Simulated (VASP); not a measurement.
# CoSn (P1) in VASP: single point with PBEsol

Aim: the single point of CoSn with PBEsol.

Everything below comes from runs of VASP 6.6.1. Logs are shortened: lines on timing, memory, paths and dates and some standing lists are left out, and cuts for length are marked.

### Step 1. The cell of the first run

The typed cell holds 6 atoms: a = 5.246 Å, b = 5.246 Å, c = 4.188 Å, α = 90.00°, β = 90.00°, γ = 120.00°.

### Step 2. Single point, PBEsol

INCAR reads:

```
SYSTEM = CoSn
PREC = Accurate
ENCUT = 520
EDIFF = 1E-6
ISMEAR = 0
SIGMA = 0.05
LREAL = .FALSE.
LASPH = .TRUE.
NELM = 80
ALGO = Fast
ISIF = 2
LWAVE = .FALSE.
LCHARG = .FALSE.
GGA = PS
NBANDS = 44
```

KPOINTS reads:

```
Automatic mesh
0
G
  9 9 8
  0 0 0
```

POSCAR reads:

```
CoSn
1.0
    5.2460399276      0.0000000000      0.0000000000
   -2.6230199638      4.5432038466      0.0000000000
    0.0000000000      0.0000000000      4.1875903000
Co Sn
3 3
Direct
    0.0000000000      0.5000000000      0.0000000000
    0.5139620899      0.5326393217      0.0045181539
    0.5000000000      0.0000000000      0.0000000000
    0.6666666700      0.3333333300      0.5000000000
    0.3333333300      0.6666666700      0.5000000000
    0.0000000000      0.0000000000      0.0000000000
```

Potentials or basis: VASP PAW PBE potentials, release 64 (Co, Sn_d).

The run is started by

```bash
> cat potpaw_PBE.64/Co/POTCAR potpaw_PBE.64/Sn_d/POTCAR > POTCAR
> mpirun -np 1 vasp_std > vasp.out
```

OUTCAR:

```text
SYSTEM = CoSn
   PREC = Accurate
   ENCUT = 520
   EDIFF = 1E-6
   ISMEAR = 0
   LREAL = .FALSE.
   LASPH = .TRUE.
   NELM = 80
   ISIF = 2
   GGA = PS

 ion  position               nearest neighbor table
   1  0.000  0.500  0.000-   4 2.58   5 2.58   4 2.58   5 2.58   2 2.61   3 2.62   6 2.62   6 2.62
                             3 2.62   2 2.64
   2  0.514  0.533  0.005-   3 2.49   6 2.50   5 2.52   5 2.55   1 2.61   4 2.62   1 2.64   4 2.65
                             6 2.75   3 2.76
   3  0.500  0.000  0.000-   2 2.49   4 2.58   5 2.58   4 2.58   5 2.58   6 2.62   6 2.62   1 2.62
                             1 2.62   2 2.76
   4  0.667  0.333  0.500-   1 2.58   1 2.58   3 2.58   3 2.58   2 2.62   2 2.65   5 3.03   5 3.03
                             5 3.03   6 3.68   6 3.68   6 3.68   6 3.68   6 3.68   6 3.68
   5  0.333  0.667  0.500-   2 2.52   2 2.55   1 2.58   1 2.58   3 2.58   3 2.58   4 3.03   4 3.03
                             4 3.03   6 3.68   6 3.68   6 3.68   6 3.68   6 3.68   6 3.68
   6  0.000  0.000  0.000-   2 2.50   3 2.62   3 2.62   1 2.62   1 2.62   2 2.75   4 3.68   5 3.68
                             4 3.68   5 3.68   4 3.68   4 3.68   5 3.68   5 3.68   4 3.68   5 3.68

  LATTYP: Found a hexagonal cell.
 ALAT       =     5.2460399276
 C/A-ratio  =     0.7982383584

  Lattice vectors:

 A1 = (   5.2460399276,   0.0000000000,   0.0000000000)
 A2 = (  -2.6230199638,   4.5432038466,   0.0000000000)
 A3 = (   0.0000000000,   0.0000000000,   4.1875903000)

Analysis of symmetry for initial positions (statically):
=====================================================================
 Subroutine PRICEL returns:
 Original cell was already a primitive cell.

 Routine SETGRP: Setting up the symmetry group for a
 hexagonal supercell.

 Subroutine GETGRP returns: Found  1 space group operations
 (whereof  1 operations were pure point group operations)
 out of a pool of 24 trial point group operations.

The static configuration has the point symmetry C_1 .

Analysis of symmetry for dynamics (positions and initial velocities):
=====================================================================
 Subroutine PRICEL returns:
 Original cell was already a primitive cell.

 Routine SETGRP: Setting up the symmetry group for a
 hexagonal supercell.

 Subroutine GETGRP returns: Found  1 space group operations
 (whereof  1 operations were pure point group operations)
 out of a pool of 24 trial point group operations.

The dynamic configuration has the point symmetry C_1 .

 Subroutine INISYM returns: Found  1 space group operations
 (whereof  1 operations are pure point group operations),
 and found     1 'primitive' translations

----------------------------------------------------------------------------------------

                                     Primitive cell

  volume of cell :      99.8063

  direct lattice vectors                    reciprocal lattice vectors
     5.246039928  0.000000000  0.000000000     0.190619975  0.110054494  0.000000000
    -2.623019964  4.543203847  0.000000000     0.000000000  0.220108988  0.000000000
     0.000000000  0.000000000  4.187590300     0.000000000  0.000000000  0.238800821

  length of vectors
     5.246039928  5.246039928  4.187590300     0.220108988  0.220108988  0.238800821

  position of ions in fractional coordinates (direct lattice)
     0.000000000  0.500000000  0.000000000
     0.513962090  0.532639322  0.004518154
     0.500000000  0.000000000  0.000000000
     0.666666670  0.333333330  0.500000000
     0.333333330  0.666666670  0.500000000
     0.000000000  0.000000000  0.000000000

  ion indices of the primitive-cell ions
   primitive index   ion index
                 1           1
                 2           2
                 3           3
                 4           4
                 5           5
                 6           6

----------------------------------------------------------------------------------------

 KPOINTS: Automatic mesh

Automatic generation of k-mesh.
 Grid dimensions read from file:
 generate k-points for:    9    9    8

 Generating k-lattice:

  Cartesian coordinates                     Fractional coordinates (reciprocal lattice)
     0.021179997  0.012228277  0.000000000     0.111111111  0.000000000  0.000000000
     0.000000000  0.024456554  0.000000000     0.000000000  0.111111111  0.000000000
     0.000000000  0.000000000  0.029850103     0.000000000  0.000000000  0.125000000

  Length of vectors
     0.024456554  0.024456554  0.029850103

  Shift w.r.t. Gamma in fractional coordinates (k-lattice)
     0.000000000  0.000000000  0.000000000

 Subroutine IBZKPT returns following result:
 ===========================================

 Found    325 irreducible k-points:

 Following reciprocal coordinates:
            Coordinates               Weight
  0.000000  0.000000  0.000000      1.000000
  0.111111 -0.000000  0.000000      2.000000
  0.000000  0.111111  0.000000      2.000000
 -0.111111  0.111111  0.000000      2.000000
  0.222222  0.000000  0.000000      2.000000
  0.000000  0.222222  0.000000      2.000000
[... 16 lines left out ...]
  0.333333  0.111111  0.000000      2.000000
 -0.111111  0.444444  0.000000      2.000000
 [... further k-points ...]
   k-points           NKPTS =    325   k-points in BZ     NKDIM =    325   number of bands    NBANDS=     44
   number of dos      NEDOS =    301   number of ions     NIONS =      6
   total plane-waves  NPLWV =  51200
   dimension x,y,z NGX =    40 NGY =   40 NGZ =   32
   dimension x,y,z NGXF=    80 NGYF=   80 NGZF=   64
   ions per type =               3   3
   NGX,Y,Z   is equivalent  to a cutoff of  12.68, 12.68, 12.70 a.u.
   NGXF,Y,Z  is equivalent  to a cutoff of  25.35, 25.35, 25.41 a.u.
 SYSTEM =  CoSn
   PREC   = accura    normal or accurate (medium, high low for compatibility)
   ISTART =      0    job   : 0-new  1-cont  2-samecut
   ICHARG =      2    charge: 1-file 2-atom 10-const
   ISPIN  =      1    spin polarized calculation?
   LNONCOLLINEAR =      F non collinear calculations
   LSORBIT =      F    spin-orbit coupling
   LASPH  =      T    aspherical Exc in radial PAW
   ENCUT  =  520.0 eV  38.22 Ry    6.18 a.u.   9.75  9.75  7.79*2*pi/ulx,y,z
   NELM   =     80;   NELMIN=  2; NELMDL= -5     # of ELM steps
   EDIFF  = 0.1E-05   stopping-criterion for ELM
   LREAL  =      F    real-space projection
   EDIFFG = 0.1E-04   stopping-criterion for IOM
   NSW    =      0    number of steps for IOM
   IBRION =     -1    ionic relax: 0-MD 1-quasi-New 2-CG
   NFREE  =      0    steps in history (QN), initial steepest desc. (CG)
   ISIF   =      2    stress and relaxation
   ISYM   =      2    0-nonsym 1-usesym 2-fastsym
   POTIM  = 0.5000    time-step for ionic-motion
   TEBEG  =    0.0;   TEEND  =   0.0 temperature during run
   PSTRESS=    0.0 pullay stress
   NELECT =      69.0000    total number of electrons
   NUPDOWN=      -1.0000    fix difference up-down
   EMIN   =  10.00;   EMAX   =-10.00  energy-range for DOS
   EFERMI =   0.00;   METHOD = LEGACY
   ISMEAR =     0;   SIGMA  =   0.05  broadening in eV -4-tet -1-fermi 0-gaus
   EFERMI_NEDOS =   21; number of points for ismear=-14 and -15
   IALGO  =     68    algorithm
   IMIX   =      4    mixing-type and parameters
     AMIX     =   0.40;   BMIX     =  1.00
     AMIX_MAG =   1.60;   BMIX_MAG =  1.00
  volume/ion in A,a.u.               =      16.63       112.25
  Fermi-wavevector in a.u.,A,eV,Ry     =   1.447567  2.735504 28.510312  2.095449
  Thomas-Fermi vector in A             =   2.565507
   LORBIT       =      0    0 simple, 1 ext, 2 COOP (PROOUT), +10 PAW based schemes
   GGA     = PS    functional components
   LHFCALC =     F    Hartree Fock is set to
   AEXX    =    0.0000 exact exchange contribution
   IVDW    =     0    specifies the selected vdW correction
   LEPSILON=     F    determine dielectric tensor
   LRPA    =     F    only Hartree local field effects (RPA)
 non-spin polarized calculation
 RMM-DIIS sequential band-by-band and
 Gauss-broadening in eV      SIGMA  =   0.05
  energy-cutoff  :      520.00
  volume of cell :       99.81
 maximum number of plane-waves:      2709
   NGX = 19   NGY = 19   NGZ = 15

 number of electron      69.0000001 magnetization

 Free energy of the ion-electron system (eV)
  ---------------------------------------------------
  ext. energy  EPLUGINS =         0.00000000
  ---------------------------------------------------
  free energy    TOTEN  =       -36.88582061 eV

  energy without entropy =      -36.88340267  energy(sigma->0) =      -36.88461164

 E-fermi :   9.9570     XC(G=0): -12.0151

 val. band max:        9.9557630597   @ k =   0.3333  -0.3333   0.1250
 cond. band min:       9.9573496354   @ k =   0.3333   0.0000   0.1250
 fundamental gap:      0.0015865757
 Fermi energy:         9.9569532564

 k-point     1 :       0.0000    0.0000    0.0000
  band No.  band energies     occupation
      1     -11.3945      2.00000
      2     -11.2854      2.00000
      3     -11.2849      2.00000
      4     -11.2815      2.00000
      5     -11.2799      2.00000
      6     -11.1961      2.00000
[... 36 lines left out ...]
     43      16.0406      0.00000
     44      16.6429      0.00000

 k-point     2 :       0.1111   -0.0000    0.0000
  band No.  band energies     occupation
      1     -11.3933      2.00000
      2     -11.2961      2.00000
      3     -11.2914      2.00000
      4     -11.2827      2.00000
      5     -11.2810      2.00000
      6     -11.2059      2.00000
[... 36 lines left out ...]
     43      15.5995      0.00000
     44      15.8491      0.00000

 k-point     3 :       0.0000    0.1111    0.0000
  band No.  band energies     occupation
      1     -11.3933      2.00000
      2     -11.2959      2.00000
      3     -11.2917      2.00000
      4     -11.2825      2.00000
      5     -11.2812      2.00000
      6     -11.2058      2.00000
[... 36 lines left out ...]
     43      15.6062      0.00000
     44      15.8353      0.00000

 k-point     4 :      -0.1111    0.1111    0.0000
  band No.  band energies     occupation
      1     -11.3933      2.00000
      2     -11.2963      2.00000
      3     -11.2914      2.00000
      4     -11.2833      2.00000
      5     -11.2804      2.00000
      6     -11.2056      2.00000
[... 882 lines left out ...]
     43      14.4897      0.00000
     44      16.0586      0.00000

 k-point    23 :       0.3333    0.1111    0.0000
  band No.  band energies     occupation
      1     -11.3868      2.00000
      2     -11.3584      2.00000
      3     -11.3143      2.00000
      4     -11.2904      2.00000
      5     -11.2765      2.00000
      6     -11.2254      2.00000
[... 36 lines left out ...]
     43      14.9631      0.00000
     44      15.8731      0.00000

 k-point    24 :      -0.1111    0.4444    0.0000
  band No.  band energies     occupation
      1     -11.3869      2.00000
      2     -11.3585      2.00000
      3     -11.3146      2.00000
      4     -11.2904      2.00000
      5     -11.2766      2.00000
      6     -11.2247      2.00000
[... 36 lines left out ...]
     43      14.9570      0.00000
     44      15.8785      0.00000

 [... further k-points ...]
[... 5 lines left out ...]
  --------------------------------------------------------------------------------------
  -------------------------------------------------------------------------------------
  Total       -0.9515895     -0.7828150     -1.2173117      0.1011497      0.0059044     -0.0594185
  in kB      -15.2757390    -12.5664241    -19.5413415      1.6237431      0.0947821     -0.9538371
  external PRESSURE =     -15.7945015 kB  Pullay stress =       0.0000000 kB

 VOLUME and BASIS-vectors are now :
 -----------------------------------------------------------------------------
  energy-cutoff  :      520.00
  volume of cell :       99.81
      direct lattice vectors                 reciprocal lattice vectors
     5.246039928  0.000000000  0.000000000     0.190619975  0.110054494  0.000000000
    -2.623019964  4.543203847  0.000000000     0.000000000  0.220108988  0.000000000
     0.000000000  0.000000000  4.187590300     0.000000000  0.000000000  0.238800821

 POSITION                                       TOTAL-FORCE (eV/Angst)
 -----------------------------------------------------------------------------------
     -1.31151      2.27160      0.00000         0.114034     -0.062164     -0.020011
      1.29914      2.41989      0.01892         0.394470     -1.079431     -0.133682
      2.62302      0.00000      0.00000        -0.464481      0.438283     -0.021202
      2.62302      1.51440      2.09380        -0.148048      0.105647      0.058813
     -0.00000      3.02880      2.09380        -0.186504      0.094160      0.106185
      0.00000      0.00000      0.00000         0.290530      0.503504      0.009897
 -----------------------------------------------------------------------------------
    total drift:                               -0.000030     -0.000007      0.000102

  FREE ENERGIE OF THE ION-ELECTRON SYSTEM (eV)
  ---------------------------------------------------
  free  energy   TOTEN  =       -36.8858206098 eV

  energy  without entropy=      -36.8834026715  energy(sigma->0) =      -36.88461164
```

It took 31 min on 1 thread of Oxide Virtual Turin-like, shared host; peak memory 1 GiB.

What came out:

- Free energy: -36.8858 eV
- Pressure: -1.6 GPa
- Largest force: 1.157 eV/Å
- Band gap on the k mesh: zero (an odd number of electrons rules out a gap without spin polarisation)

Forces on the atoms (eV/Å):
```
Co   0.114 -0.062 -0.020
Co   0.394 -1.079 -0.134
Co  -0.464  0.438 -0.021
Sn  -0.148  0.106  0.059
Sn  -0.187  0.094  0.106
Sn   0.291  0.504  0.010
```

Stress tensor (GPa, compression positive):
```
-1.53  0.16 -0.10
 0.16 -1.26  0.01
-0.10  0.01 -1.95
```

Caveat: the PAW data sets were made with another functional, which shifts forces and pressure a little; spin-orbit coupling is left out, which moves the levels of the heavy elements; the run has no spin polarisation. Spin polarisation is off, so any magnetic state and its effect on volume and gap are missing.
